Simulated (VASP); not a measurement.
Crystal: CsI.

```
Cs I
1.0
     0.00000    3.90508    3.90508
     3.90508    0.00000    3.90508
     3.90508    3.90508    0.00000
Cs I
1 1
Direct
  0.00000 0.00000 0.00000
  0.50000 0.50000 0.50000
```

Base run:

* Program: VASP 6.6.1
* Functional: PBE
* Potentials or basis: VASP PAW PBE potentials, release 64 (Cs_sv, I)
* Cutoff: 500 eV
* k mesh: 4 × 4 × 4
* Occupations: gaussian, width 0.01 eV
* Spin: no spin polarisation

Its results: band gap on the k mesh 3.90 eV; pressure 0.2 GPa.

Problem. The run is repeated on the same cell with these changes: functional from PBE to BLYP; occupations from gaussian, width 0.01 eV to fermi-dirac, width 0.025852 eV. What comes out?

Solution. Band gap on the k mesh 3.90 eV; pressure 0.9 GPa.

Caveats: spin-orbit coupling is left out, which moves the levels of the heavy elements; the PAW data sets were made with another functional, which shifts forces and pressure a little (at least some runs).

Wall times with 2 atoms in the input: PBE single point, 14 s; BLYP single point, 22 s. They ran on one MPI rank of Intel Xeon Platinum 8488C (Sapphire Rapids). Launch command: `mpirun -np 1 vasp_std > vasp.out`. Each time covers all that its run computed. The hosts were shared with other jobs.
